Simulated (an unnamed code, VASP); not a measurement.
One calculation of Y3Si2F, two programs

File INCAR:

```
SYSTEM = Y3Si2F
PREC = Accurate
ENCUT = 600
EDIFF = 1E-6
ISMEAR = 0
SIGMA = 0.01
LREAL = .False.
LASPH = .True.
NELM = 80
ALGO = Normal
ISIF = 3
LWAVE = .False.
LCHARG = .False.
GGA = PE
IBRION = 2
NSW = 100
EDIFFG = -0.01
```

KPOINTS

```
Automatic mesh
0
Gamma
  6 6 10
  0 0 0
```

The input POSCAR:

```
Y3Si2F
1.0
    7.4451073493      0.0000000000      0.0000000000
   -3.7225536747      6.4476520984      0.0000000000
    0.0000000000      0.0000000000      3.7690387531
Y Si F
3 2 1
Direct
    0.5000000000      0.0000000000      0.5000000000
    0.5000000000      0.5000000000      0.5000000000
    0.0000000000      0.5000000000      0.5000000000
    0.3333333333      0.6666666667      0.0000000000
    0.6666666667      0.3333333333      0.0000000000
    0.0000000000      0.0000000000      0.0000000000
```

Input for the unnamed code:

```yaml
crystal:
  lattice:
    - [7.4451073493, 0.0, 0.0]
    - [-3.7225536747, 6.4476520984, 0.0]
    - [0.0, 0.0, 3.7690387531]
  atoms:
    - { symbol: "Y", position: [0.5, 0.0, 0.5] }
    - { symbol: "Y", position: [0.5, 0.5, 0.5] }
    - { symbol: "Y", position: [0.0, 0.5, 0.5] }
    - { symbol: Si, position: [0.3333333333, 0.6666666667, 0.0] }
    - { symbol: Si, position: [0.6666666667, 0.3333333333, 0.0] }
    - { symbol: F, position: [0.0, 0.0, 0.0] }
basis:
  ecutwfc: 420
kpoints:
  mp_grid: { grid: [6, 6, 10] }
hamiltonian:
  xc: pbe
scf:
  occupations: { method: gaussian, width: 0.01 }
output:
  forces: true
  stress: true
  eigenvalues: true
relax:
  adjacent_minimum: "off"
  f_tol: 0.01
  max_steps: 80
  cell: { stress_tol: 0.05 }
```

Change from the starting cell: species swapped into the SmB2Ru3 type (P6/mmm, No. 191).

Alike in both runs: task relaxation of cell and atoms; functional PBE; k mesh 6 × 6 × 10; occupations gaussian, width 0.01 eV; no spin polarisation.

|  | VASP | unnamed code |
| --- | --- | --- |
| version | VASP 6.6.1 | unnamed code |
| potentials or method | VASP PAW PBE potentials, release 64 (Y_sv, Si, F) | scalar-relativistic, plane waves, PAW |
| plane-wave cutoff (eV) | 600 | 420 |
| valence electrons in the cell | 48 | 48 |

```tsv
	VASP	unnamed code	unnamed code less VASP
gap on the k mesh at the Fermi level, each at its own relaxed structure (eV)	0.19	0.20	+0.005
relaxed volume (Å³/atom)	30.05	30.10	+0.049
relaxed length of the cell vector where the two differ most in proportion (Å)	7.439	7.444	+0.0051
```

Cost of the runs:

|  | unnamed code | VASP |
| --- | --- | --- |
| wall time | 52 s | not given |
| run on | 1 thread | 1 core |
| processor | Arm Neoverse V2 | Intel Xeon Platinum 8375C (Ice Lake) |
| launch command | `dft run input.yaml --threads 1 --pin off --max-ram 2560MiB --backend cpu --events-out ev --progress --plain --runs-dir out` | `mpirun -np 1 vasp_std > vasp.out` |

Each run was timed once on a host shared with other jobs, which can slow it. The unnamed code's time covers its whole relaxation, of 4 steps. The unnamed code was a development build. These times show the scale of the cost.
